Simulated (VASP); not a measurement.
# LiH4BrO2 (P-1) in VASP: single point with PBE

Aim: the single point of LiH4BrO2 with PBE.

Program: VASP 6.6.1. These are calculated values, not measurements. Logs are shortened: lines on timing, memory, paths and dates and some standing lists are left out, and cuts for length are marked.

## Step 1: The cell of the first run

The typed cell holds 16 atoms: a = 5.343 Å, b = 6.449 Å, c = 6.458 Å, α = 63.69°, β = 82.04°, γ = 65.57°.

## Step 2: Single point, PBE

The input, INCAR:

```
PREC = Accurate ; ENCUT = 520
EDIFF = 1E-6 ; ISMEAR = 1
SIGMA = 0.0389 ; LREAL = Auto
LASPH = T ; NELM = 100
ALGO = Normal ; ISIF = 2
LWAVE = F ; LCHARG = F
GGA = PE ; NBANDS = 40
```

The input, KPOINTS:

```
Automatic mesh
0
Gamma
  4 4 3
  0.5 0.5 0.5
```

The input, POSCAR:

```
LiH4BrO2
1.0
    5.3433640000      0.0000000000      0.0000000000
    2.6675790000      5.8716610000      0.0000000000
    0.8939080000      2.7374950000      5.7807050000
Br Li O H
2 2 4 8
Direct
    0.2554400000      0.1220400000      0.2332200000
    0.7445600000      0.8779600000      0.7667800000
    0.3090000000      0.3780000000      0.4830000000
    0.6910000000      0.6220000000      0.5170000000
    0.9858000000      0.7182000000      0.2951000000
    0.0142000000      0.2818000000      0.7049000000
    0.6131000000      0.4807000000      0.2914000000
    0.3869000000      0.5193000000      0.7086000000
    0.9789460000      0.8621330000      0.3150710000
    0.0210540000      0.1378670000      0.6849290000
    0.8081130000      0.3717320000      0.3015090000
    0.1918870000      0.6282680000      0.6984910000
    0.5835200000      0.6224710000      0.1389050000
    0.4164800000      0.3775290000      0.8610950000
    0.9671630000      0.7793010000      0.1274840000
    0.0328370000      0.2206990000      0.8725160000
```

Potentials or basis: VASP PAW PBE potentials, release 64 (Br, Li_sv, O, H).

Command:

```bash
cat potpaw_PBE.64/Br/POTCAR potpaw_PBE.64/Li_sv/POTCAR potpaw_PBE.64/O/POTCAR potpaw_PBE.64/H/POTCAR > POTCAR
mpirun -np 1 vasp_std > vasp.out
```

OUTCAR:

```text
PREC = Accurate
   ENCUT = 520
   EDIFF = 1E-6
   ISMEAR = 1
   LREAL = Auto
   LASPH = T
   NELM = 100
   ISIF = 2
   GGA = PE

 ion  position               nearest neighbor table
   1  0.255  0.122  0.233-
   2  0.745  0.878  0.767-
   3  0.309  0.378  0.483-   7 2.05   6 2.08   5 2.09   8 2.19
   4  0.691  0.622  0.517-   8 2.05   5 2.08   6 2.09   7 2.19
   5  0.986  0.718  0.295-   9 0.98  15 0.98   4 2.08   3 2.09
   6  0.014  0.282  0.705-  10 0.98  16 0.98   3 2.08   4 2.09
   7  0.613  0.481  0.291-  11 0.98  13 0.98   3 2.05   4 2.19
   8  0.387  0.519  0.709-  12 0.98  14 0.98   4 2.05   3 2.19
   9  0.979  0.862  0.315-   5 0.98
  10  0.021  0.138  0.685-   6 0.98
  11  0.808  0.372  0.302-   7 0.98
  12  0.192  0.628  0.698-   8 0.98
  13  0.584  0.622  0.139-   7 0.98
  14  0.416  0.378  0.861-   8 0.98
  15  0.967  0.779  0.127-   5 0.98
  16  0.033  0.221  0.873-   6 0.98

  LATTYP: Found a triclinic cell.
 ALAT       =     7.7915395056
 B/A-ratio  =     1.2436277461
 C/A-ratio  =     2.6716084721
 COS(alpha) =     0.0010039865
 COS(beta)  =     0.6538688994
 COS(gamma) =     0.7484108742

  Lattice vectors:

 A1 = (  -4.4494560000,   2.7374950000,   5.7807050000)
 A2 = (  -7.1170350000,  -3.1341660000,   5.7807050000)
 A3 = (   1.7796100000,  17.2183120000,  11.5614100000)

Analysis of symmetry for initial positions (statically):
=====================================================================
 Subroutine PRICEL returns:
 Original cell was already a primitive cell.

 Routine SETGRP: Setting up the symmetry group for a
 triclinic supercell.

 Subroutine GETGRP returns: Found  2 space group operations
 (whereof  2 operations were pure point group operations)
 out of a pool of  2 trial point group operations.

The static configuration has the point symmetry S_2 .

Analysis of symmetry for dynamics (positions and initial velocities):
=====================================================================
 Subroutine PRICEL returns:
 Original cell was already a primitive cell.

 Routine SETGRP: Setting up the symmetry group for a
 triclinic supercell.

 Subroutine GETGRP returns: Found  2 space group operations
 (whereof  2 operations were pure point group operations)
 out of a pool of  2 trial point group operations.

The dynamic configuration has the point symmetry S_2 .

 Subroutine INISYM returns: Found  2 space group operations
 (whereof  2 operations are pure point group operations),
 and found     1 'primitive' translations

----------------------------------------------------------------------------------------

                                     Primitive cell

  volume of cell :     181.3663

  direct lattice vectors                    reciprocal lattice vectors
     5.343364000  0.000000000  0.000000000     0.187148021 -0.085024005  0.011323822
     2.667579000  5.871661000  0.000000000     0.000000000  0.170309560 -0.080651334
     0.893908000  2.737495000  5.780705000     0.000000000  0.000000000  0.172989281

  length of vectors
     5.343364000  6.449215504  6.458289300     0.205868143  0.188440929  0.172989281

  position of ions in fractional coordinates (direct lattice)
     0.255440000  0.122040000  0.233220000
     0.744560000  0.877960000  0.766780000
     0.309000000  0.378000000  0.483000000
     0.691000000  0.622000000  0.517000000
     0.985800000  0.718200000  0.295100000
     0.014200000  0.281800000  0.704900000
[... 8 lines left out ...]
     0.967163000  0.779301000  0.127484000
     0.032837000  0.220699000  0.872516000

  ion indices of the primitive-cell ions
   primitive index   ion index
                 1           1
                 2           2
                 3           3
                 4           4
                 5           5
                 6           6
[... 8 lines left out ...]
                15          15
                16          16

----------------------------------------------------------------------------------------

 KPOINTS: Automatic mesh

Automatic generation of k-mesh.
 Grid dimensions read from file:
 generate k-points for:    4    4    3

 Generating k-lattice:

  Cartesian coordinates                     Fractional coordinates (reciprocal lattice)
     0.046787005 -0.021256001  0.002830955     0.250000000  0.000000000 -0.000000000
     0.000000000  0.042577390 -0.020162833     0.000000000  0.250000000  0.000000000
     0.000000000  0.000000000  0.057663094     0.000000000  0.000000000  0.333333333

  Length of vectors
     0.051467036  0.047110232  0.057663094

  Shift w.r.t. Gamma in fractional coordinates (k-lattice)
     0.500000000  0.500000000  0.500000000

 Subroutine IBZKPT returns following result:
 ===========================================

 Found     24 irreducible k-points:

 Following reciprocal coordinates:
            Coordinates               Weight
  0.125000  0.125000  0.166667      2.000000
  0.375000  0.125000  0.166667      2.000000
 -0.375000  0.125000  0.166667      2.000000
 -0.125000  0.125000  0.166667      2.000000
  0.125000  0.375000  0.166667      2.000000
  0.375000  0.375000  0.166667      2.000000
[... 16 lines left out ...]
 -0.375000  0.375000  0.500000      2.000000
 -0.125000  0.375000  0.500000      2.000000
   k-points           NKPTS =     24   k-points in BZ     NKDIM =     24   number of bands    NBANDS=     40
   number of dos      NEDOS =    301   number of ions     NIONS =     16
   total plane-waves  NPLWV =  92160
   dimension x,y,z NGX =    40 NGY =   48 NGZ =   48
   dimension x,y,z NGXF=    80 NGYF=   96 NGZF=   96
   ions per type =               2   2   4   8
   NGX,Y,Z   is equivalent  to a cutoff of  12.45, 12.37, 12.36 a.u.
   NGXF,Y,Z  is equivalent  to a cutoff of  24.89, 24.75, 24.71 a.u.
 SYSTEM =  unknown system
   PREC   = accura    normal or accurate (medium, high low for compatibility)
   ISTART =      0    job   : 0-new  1-cont  2-samecut
   ICHARG =      2    charge: 1-file 2-atom 10-const
   ISPIN  =      1    spin polarized calculation?
   LNONCOLLINEAR =      F non collinear calculations
   LSORBIT =      F    spin-orbit coupling
   LASPH  =      T    aspherical Exc in radial PAW
   ENCUT  =  520.0 eV  38.22 Ry    6.18 a.u.   9.94 11.99 12.01*2*pi/ulx,y,z
   NELM   =    100;   NELMIN=  2; NELMDL= -5     # of ELM steps
   EDIFF  = 0.1E-05   stopping-criterion for ELM
   LREAL  =      T    real-space projection
   EDIFFG = 0.1E-04   stopping-criterion for IOM
   NSW    =      0    number of steps for IOM
   IBRION =     -1    ionic relax: 0-MD 1-quasi-New 2-CG
   NFREE  =      0    steps in history (QN), initial steepest desc. (CG)
   ISIF   =      2    stress and relaxation
   ISYM   =      2    0-nonsym 1-usesym 2-fastsym
   POTIM  = 0.5000    time-step for ionic-motion
   TEBEG  =    0.0;   TEEND  =   0.0 temperature during run
   PSTRESS=    0.0 pullay stress
   NELECT =      52.0000    total number of electrons
   NUPDOWN=      -1.0000    fix difference up-down
   EMIN   =  10.00;   EMAX   =-10.00  energy-range for DOS
   EFERMI =   0.00;   METHOD = LEGACY
   ISMEAR =     1;   SIGMA  =   0.04  broadening in eV -4-tet -1-fermi 0-gaus
   EFERMI_NEDOS =   21; number of points for ismear=-14 and -15
   IALGO  =     38    algorithm
   IMIX   =      4    mixing-type and parameters
     AMIX     =   0.40;   BMIX     =  1.00
     AMIX_MAG =   1.60;   BMIX_MAG =  1.00
  volume/ion in A,a.u.               =      11.34        76.50
  Fermi-wavevector in a.u.,A,eV,Ry     =   1.079503  2.039964 15.855226  1.165326
  Thomas-Fermi vector in A             =   2.215470
   LORBIT       =      0    0 simple, 1 ext, 2 COOP (PROOUT), +10 PAW based schemes
   GGA     = PE    functional components
   LHFCALC =     F    Hartree Fock is set to
   AEXX    =    0.0000 exact exchange contribution
   IVDW    =     0    specifies the selected vdW correction
   LEPSILON=     F    determine dielectric tensor
   LRPA    =     F    only Hartree local field effects (RPA)
 non-spin polarized calculation
 Methfessel and Paxton  Order N= 1 SIGMA  =   0.04
  energy-cutoff  :      520.00
  volume of cell :      181.37
 maximum number of plane-waves:      4905
   NGX = 19   NGY = 23   NGZ = 23

 number of electron      51.9999994 magnetization

 Free energy of the ion-electron system (eV)
  ---------------------------------------------------
  ext. energy  EPLUGINS =         0.00000000
  ---------------------------------------------------
  free energy    TOTEN  =       -72.66359317 eV

  energy without entropy =      -72.66442489  energy(sigma->0) =      -72.66387041

 E-fermi :  -1.1004     XC(G=0):  -8.0259

 val. band max:       -1.1232580088   @ k =  -0.1250   0.1250   0.1667
 cond. band min:       3.4727294702   @ k =   0.1250   0.1250   0.1667
 fundamental gap:      4.5959874790
 Fermi energy:        -1.1004193763

 k-point     1 :       0.1250    0.1250    0.1667
  band No.  band energies     occupation
      1     -44.4115      2.00000
      2     -44.4045      2.00000
      3     -21.1416      2.00000
      4     -21.0011      2.00000
      5     -20.6990      2.00000
      6     -20.6391      2.00000
[... 30 lines left out ...]
     37       8.8968      0.00000
     38       9.5987      0.00000

 k-point     2 :       0.3750    0.1250    0.1667
  band No.  band energies     occupation
      1     -44.4096      2.00000
      2     -44.4064      2.00000
      3     -21.1186      2.00000
      4     -20.9960      2.00000
      5     -20.7299      2.00000
      6     -20.6372      2.00000
[... 30 lines left out ...]
     37       9.1645      0.00000
     38       9.4073      0.00000
[... 859 lines left out ...]
     37       9.0432      0.00000
     38       9.3388      0.00000

 k-point    24 :      -0.1250    0.3750    0.5000
  band No.  band energies     occupation
      1     -44.4115      2.00000
      2     -44.4045      2.00000
      3     -21.1308      2.00000
      4     -21.0038      2.00000
      5     -20.6927      2.00000
      6     -20.6527      2.00000
[... 30 lines left out ...]
     37       8.8889      0.00000
     38       9.3630      0.00000
 [bands above 38 left out]

------------------------ aborting loop because EDIFF is reached ----------------------------------------

  FORCE on cell =-STRESS in cart. coord.  units (eV):
  Direction    XX          YY          ZZ          XY          YZ          ZX
  --------------------------------------------------------------------------------------
  -------------------------------------------------------------------------------------
  Total        1.0544388      1.5208421      1.2008820      0.2571325     -0.2209788      0.3036891
  in kB        9.3148401     13.4350154     10.6085097      2.2714910     -1.9521118      2.6827686
  external PRESSURE =      11.1194551 kB  Pullay stress =       0.0000000 kB

 VOLUME and BASIS-vectors are now :
 -----------------------------------------------------------------------------
  energy-cutoff  :      520.00
  volume of cell :      181.37
      direct lattice vectors                 reciprocal lattice vectors
     5.343364000  0.000000000  0.000000000     0.187148021 -0.085024005  0.011323822
     2.667579000  5.871661000  0.000000000     0.000000000  0.170309560 -0.080651334
     0.893908000  2.737495000  5.780705000     0.000000000  0.000000000  0.172989281

 POSITION                                       TOTAL-FORCE (eV/Angst)
 -----------------------------------------------------------------------------------
      1.89894      1.35502      1.34818        -0.087844      0.114690      0.043202
      7.00591      7.25414      4.43253         0.087844     -0.114690     -0.043202
      3.09120      3.54170      2.79208         0.293515      0.023008     -0.059888
      5.81365      5.06746      2.98862        -0.293515     -0.023008      0.059888
      7.44714      5.02486      1.70589        -0.041254     -0.042967      0.377818
      1.45772      3.58429      4.07482         0.041254      0.042967     -0.377818
[... 8 lines left out ...]
      7.36071      4.92478      0.73695        -0.345693     -0.202985     -0.337655
      1.54414      3.68438      5.04376         0.345693      0.202985      0.337655
 -----------------------------------------------------------------------------------
    total drift:                                0.000000      0.000000     -0.000000

  FREE ENERGIE OF THE ION-ELECTRON SYSTEM (eV)
  ---------------------------------------------------
  free  energy   TOTEN  =       -72.6635931688 eV

  energy  without entropy=      -72.6644248936  energy(sigma->0) =      -72.66387041
```

Run time: 6.9 min. Hardware: 1 thread of Oxide Virtual Turin-like, shared host; peak memory 0.32 GiB.

What came out:

```yaml
Free_energy: -72.6636 eV
Largest_force: 0.628 eV/Å
Band_gap_on_the_k_mesh: 4.60 eV, indirect (the least direct gap lies 1.3 meV higher)
```

Forces in eV/Å, atoms in the order of the input:
```
Br  -0.088  0.115  0.043
Br   0.088 -0.115 -0.043
Li   0.294  0.023 -0.060
Li  -0.294 -0.023  0.060
O   -0.041 -0.043  0.378
O    0.041  0.043 -0.378
O   -0.244  0.388  0.367
O    0.244 -0.388 -0.367
H    0.366  0.252 -0.022
H   -0.366 -0.252  0.022
H    0.147 -0.549 -0.268
H   -0.147  0.549  0.268
H    0.070 -0.003 -0.290
H   -0.070  0.003  0.290
H   -0.346 -0.203 -0.338
H    0.346  0.203  0.338
```

Caveat: the cutoff is under 1.25 times the usual one of these potentials, so pressure, stress and relaxed cells hold a basis-set (Pulay) error. A hybrid or GW would open this gap; PBE tends to underestimate it.
